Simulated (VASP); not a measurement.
# TaI (Fm-3m) in VASP: single point with PBEsol

Aim: the single point of TaI with PBEsol.

Everything below comes from runs of VASP 6.6.1. Logs are shortened: lines on timing, memory, paths and dates and some standing lists are left out, and cuts for length are marked.

**1. The cell of the first run**

It takes space group Fm-3m (No. 225, cubic). Conventional cell: a = 6.176 Å, b = 6.176 Å, c = 6.176 Å, α = 90.00°, β = 90.00°, γ = 90.00°. Within 4.1 Å of Ta (site symmetry m-3m) lie 6 I at 3.09 Å. Within 4.1 Å of I (site symmetry m-3m) lie 6 Ta at 3.09 Å.

**2. Single point, PBEsol**

INCAR

```
SYSTEM = TaI
  PREC = Accurate
  ENCUT = 500
  EDIFF = 1E-6
  ISMEAR = 0
  SIGMA = 0.0171
  LREAL = .False.
  LASPH = .True.
  NELM = 120
  ALGO = Normal
  ISIF = 2
  LWAVE = .False.
  LCHARG = .False.
  GGA = PS
  NBANDS = 16
  GGA_COMPAT = .False.
```

KPOINTS

```
Automatic mesh
0
Gamma
  9 9 9
  0 0 0
```

POSCAR

```
TaI
1.0
    0.0000000000      3.0880680000      3.0880680000
    3.0880680000      0.0000000000      3.0880680000
    3.0880680000      3.0880680000      0.0000000000
Ta I
1 1
Direct
    0.0000000000      0.0000000000      0.0000000000
    0.5000000000      0.5000000000      0.5000000000
```

Potentials or basis: VASP PAW PBE potentials, release 64 (Ta_pv, I).

Launch:

```console
$ cat potpaw_PBE.64/Ta_pv/POTCAR potpaw_PBE.64/I/POTCAR > POTCAR
$ mpirun -np 1 vasp_std > vasp.out
```

OUTCAR:

```text
SYSTEM = TaI
   PREC = Accurate
   ENCUT = 500
   EDIFF = 1E-6
   ISMEAR = 0
   LREAL = .False.
   LASPH = .True.
   NELM = 120
   ISIF = 2
   GGA = PS

 ion  position               nearest neighbor table
   1  0.000  0.000  0.000-   2 3.09   2 3.09   2 3.09   2 3.09   2 3.09   2 3.09
   2  0.500  0.500  0.500-   1 3.09   1 3.09   1 3.09   1 3.09   1 3.09   1 3.09

  LATTYP: Found a face centered cubic cell.
 ALAT       =     6.1761360000

  Lattice vectors:

 A1 = (   0.0000000000,   3.0880680000,   3.0880680000)
 A2 = (   3.0880680000,   0.0000000000,   3.0880680000)
 A3 = (   3.0880680000,   3.0880680000,   0.0000000000)

Analysis of symmetry for initial positions (statically):
=====================================================================
 Subroutine PRICEL returns:
 Original cell was already a primitive cell.

 Routine SETGRP: Setting up the symmetry group for a
 face centered cubic supercell.

 Subroutine GETGRP returns: Found 48 space group operations
 (whereof 48 operations were pure point group operations)
 out of a pool of 48 trial point group operations.

The static configuration has the point symmetry O_h .

Analysis of symmetry for dynamics (positions and initial velocities):
=====================================================================
 Subroutine PRICEL returns:
 Original cell was already a primitive cell.

 Routine SETGRP: Setting up the symmetry group for a
 face centered cubic supercell.

 Subroutine GETGRP returns: Found 48 space group operations
 (whereof 48 operations were pure point group operations)
 out of a pool of 48 trial point group operations.

The dynamic configuration has the point symmetry O_h .

 Subroutine INISYM returns: Found 48 space group operations
 (whereof 48 operations are pure point group operations),
 and found     1 'primitive' translations

----------------------------------------------------------------------------------------

                                     Primitive cell

  volume of cell :      58.8966

  direct lattice vectors                    reciprocal lattice vectors
     0.000000000  3.088068000  3.088068000    -0.161913533  0.161913533  0.161913533
     3.088068000  0.000000000  3.088068000     0.161913533 -0.161913533  0.161913533
     3.088068000  3.088068000  0.000000000     0.161913533  0.161913533 -0.161913533

  length of vectors
     4.367187647  4.367187647  4.367187647     0.280442466  0.280442466  0.280442466

  position of ions in fractional coordinates (direct lattice)
     0.000000000  0.000000000  0.000000000
     0.500000000  0.500000000  0.500000000

  ion indices of the primitive-cell ions
   primitive index   ion index
                 1           1
                 2           2

----------------------------------------------------------------------------------------

 KPOINTS: Automatic mesh

Automatic generation of k-mesh.
 Grid dimensions read from file:
 generate k-points for:    9    9    9

 Generating k-lattice:

  Cartesian coordinates                     Fractional coordinates (reciprocal lattice)
    -0.017990393  0.017990393  0.017990393     0.111111111  0.000000000  0.000000000
     0.017990393 -0.017990393  0.017990393     0.000000000  0.111111111  0.000000000
     0.017990393  0.017990393 -0.017990393     0.000000000  0.000000000  0.111111111

  Length of vectors
     0.031160274  0.031160274  0.031160274

  Shift w.r.t. Gamma in fractional coordinates (k-lattice)
     0.000000000  0.000000000  0.000000000

 Subroutine IBZKPT returns following result:
 ===========================================

 Found     35 irreducible k-points:

 Following reciprocal coordinates:
            Coordinates               Weight
  0.000000  0.000000  0.000000      1.000000
  0.111111  0.000000  0.000000      8.000000
  0.222222  0.000000  0.000000      8.000000
  0.333333  0.000000  0.000000      8.000000
  0.444444  0.000000  0.000000      8.000000
  0.111111  0.111111  0.000000      6.000000
[... 16 lines left out ...]
 -0.333333  0.333333  0.000000     12.000000
  0.444444  0.444444  0.000000      6.000000
 [... further k-points ...]
   k-points           NKPTS =     35   k-points in BZ     NKDIM =     35   number of bands    NBANDS=     16
   number of dos      NEDOS =    301   number of ions     NIONS =      2
   total plane-waves  NPLWV =  32768
   dimension x,y,z NGX =    32 NGY =   32 NGZ =   32
   dimension x,y,z NGXF=    64 NGYF=   64 NGZF=   64
   ions per type =               1   1
   NGX,Y,Z   is equivalent  to a cutoff of  12.18, 12.18, 12.18 a.u.
   NGXF,Y,Z  is equivalent  to a cutoff of  24.36, 24.36, 24.36 a.u.
 SYSTEM =  TaI
   PREC   = accura    normal or accurate (medium, high low for compatibility)
   ISTART =      0    job   : 0-new  1-cont  2-samecut
   ICHARG =      2    charge: 1-file 2-atom 10-const
   ISPIN  =      1    spin polarized calculation?
   LNONCOLLINEAR =      F non collinear calculations
   LSORBIT =      F    spin-orbit coupling
   LASPH  =      T    aspherical Exc in radial PAW
   ENCUT  =  500.0 eV  36.75 Ry    6.06 a.u.   7.96  7.96  7.96*2*pi/ulx,y,z
   NELM   =    120;   NELMIN=  2; NELMDL= -5     # of ELM steps
   EDIFF  = 0.1E-05   stopping-criterion for ELM
   LREAL  =      F    real-space projection
   EDIFFG = 0.1E-04   stopping-criterion for IOM
   NSW    =      0    number of steps for IOM
   IBRION =     -1    ionic relax: 0-MD 1-quasi-New 2-CG
   NFREE  =      0    steps in history (QN), initial steepest desc. (CG)
   ISIF   =      2    stress and relaxation
   ISYM   =      2    0-nonsym 1-usesym 2-fastsym
   POTIM  = 0.5000    time-step for ionic-motion
   TEBEG  =    0.0;   TEEND  =   0.0 temperature during run
   PSTRESS=    0.0 pullay stress
   NELECT =      18.0000    total number of electrons
   NUPDOWN=      -1.0000    fix difference up-down
   EMIN   =  10.00;   EMAX   =-10.00  energy-range for DOS
   EFERMI =   0.00;   METHOD = LEGACY
   ISMEAR =     0;   SIGMA  =   0.02  broadening in eV -4-tet -1-fermi 0-gaus
   EFERMI_NEDOS =   21; number of points for ismear=-14 and -15
   IALGO  =     38    algorithm
   IMIX   =      4    mixing-type and parameters
     AMIX     =   0.40;   BMIX     =  1.00
     AMIX_MAG =   1.60;   BMIX_MAG =  1.00
  volume/ion in A,a.u.               =      29.45       198.73
  Fermi-wavevector in a.u.,A,eV,Ry     =   1.102729  2.083856 16.544839  1.216011
  Thomas-Fermi vector in A             =   2.239176
   LORBIT       =      0    0 simple, 1 ext, 2 COOP (PROOUT), +10 PAW based schemes
   GGA     = PS    functional components
   LHFCALC =     F    Hartree Fock is set to
   AEXX    =    0.0000 exact exchange contribution
   IVDW    =     0    specifies the selected vdW correction
   LEPSILON=     F    determine dielectric tensor
   LRPA    =     F    only Hartree local field effects (RPA)
 non-spin polarized calculation
 Gauss-broadening in eV      SIGMA  =   0.02
  energy-cutoff  :      500.00
  volume of cell :       58.90
 maximum number of plane-waves:      1516
   NGX = 15   NGY = 15   NGZ = 15

 number of electron      18.0000002 magnetization

 Free energy of the ion-electron system (eV)
  ---------------------------------------------------
  ext. energy  EPLUGINS =         0.00000000
  ---------------------------------------------------
  free energy    TOTEN  =       -10.44593309 eV

  energy without entropy =      -10.44436631  energy(sigma->0) =      -10.44514970

 E-fermi :   5.8854     XC(G=0): -10.1183

 val. band max:        5.8825734856   @ k =  -0.4444   0.3333   0.0000
 cond. band min:       5.8863883172   @ k =   0.3333   0.2222   0.1111
 fundamental gap:      0.0038148316
 Fermi energy:         5.8854118381

 k-point     1 :       0.0000    0.0000    0.0000
  band No.  band energies     occupation
      1     -29.5969      2.00000
      2     -29.5969      2.00000
      3     -29.5969      2.00000
      4      -9.4615      2.00000
      5       2.1390      2.00000
      6       2.1390      2.00000
[... 8 lines left out ...]
     15      14.5056      0.00000
     16      14.5056      0.00000

 k-point     2 :       0.1111    0.0000    0.0000
  band No.  band energies     occupation
      1     -29.5987      2.00000
      2     -29.5970      2.00000
      3     -29.5970      2.00000
      4      -9.3953      2.00000
      5       1.3879      2.00000
      6       1.8872      2.00000
[... 8 lines left out ...]
     15      13.1557      0.00000
     16      13.5140      0.00000

 k-point     3 :       0.2222    0.0000    0.0000
  band No.  band energies     occupation
      1     -29.6034      2.00000
      2     -29.5974      2.00000
      3     -29.5974      2.00000
      4      -9.2185      2.00000
      5       0.2075      2.00000
      6       1.4130      2.00000
[... 8 lines left out ...]
     15      12.1700      0.00000
     16      12.1700      0.00000

 k-point     4 :       0.3333    0.0000    0.0000
  band No.  band energies     occupation
      1     -29.6087      2.00000
      2     -29.5979      2.00000
      3     -29.5979      2.00000
      4      -8.9990      2.00000
      5      -0.7596      2.00000
      6       1.0129      2.00000
[... 8 lines left out ...]
     15      10.8543      0.00000
     16      10.8543      0.00000
[... 324 lines left out ...]
 k-point    22 :      -0.4444    0.3333    0.0000
  band No.  band energies     occupation
      1     -29.6087      2.00000
      2     -29.6045      2.00000
      3     -29.6011      2.00000
      4      -8.8239      2.00000
      5      -0.2952      2.00000
      6       0.2647      2.00000
[... 8 lines left out ...]
     15      11.9925      0.00000
     16      12.8647      0.00000

 k-point    23 :      -0.3333    0.3333    0.0000
  band No.  band energies     occupation
      1     -29.6072      2.00000
      2     -29.6065      2.00000
      3     -29.6000      2.00000
      4      -8.8020      2.00000
      5      -0.5084      2.00000
      6       0.1601      2.00000
[... 8 lines left out ...]
     15      11.2323      0.00000
     16      12.0286      0.00000

 k-point    24 :       0.4444    0.4444    0.0000
  band No.  band energies     occupation
      1     -29.6098      2.00000
      2     -29.6024      2.00000
      3     -29.6024      2.00000
      4      -8.8760      2.00000
      5      -0.3102      2.00000
      6       1.1992      2.00000
[... 8 lines left out ...]
     15      13.0456      0.00000
     16      13.8463      0.00000

 [... further k-points ...]
[... 5 lines left out ...]
  --------------------------------------------------------------------------------------
  -------------------------------------------------------------------------------------
  Total       -4.5536522     -4.5536522     -4.5536522      0.0000000      0.0000000      0.0000000
  in kB     -123.8739204   -123.8739204   -123.8739204      0.0000000      0.0000000      0.0000000
  external PRESSURE =    -123.8739204 kB  Pullay stress =       0.0000000 kB

 VOLUME and BASIS-vectors are now :
 -----------------------------------------------------------------------------
  energy-cutoff  :      500.00
  volume of cell :       58.90
      direct lattice vectors                 reciprocal lattice vectors
     0.000000000  3.088068000  3.088068000    -0.161913533  0.161913533  0.161913533
     3.088068000  0.000000000  3.088068000     0.161913533 -0.161913533  0.161913533
     3.088068000  3.088068000  0.000000000     0.161913533  0.161913533 -0.161913533

 POSITION                                       TOTAL-FORCE (eV/Angst)
 -----------------------------------------------------------------------------------
      0.00000      0.00000      0.00000         0.000000      0.000000      0.000000
      3.08807      3.08807      3.08807        -0.000000     -0.000000     -0.000000
 -----------------------------------------------------------------------------------
    total drift:                                0.000000     -0.000000     -0.000000

  FREE ENERGIE OF THE ION-ELECTRON SYSTEM (eV)
  ---------------------------------------------------
  free  energy   TOTEN  =       -10.4459330880 eV

  energy  without entropy=      -10.4443663063  energy(sigma->0) =      -10.44514970
```

Wall time 34 s (1 thread of Intel Xeon (Emerald Rapids), shared host); peak memory 0.19 GiB.

Results:

* Free energy: -10.4459 eV
* Pressure: -12.4 GPa
* Band gap on the k mesh: zero (bands 9 and 10 overlap by 1.32 eV)

Caveat: the cell stands under tension; the PAW data sets were made with another functional, which shifts forces and pressure a little; spin-orbit coupling is left out, which moves the levels of the heavy elements.
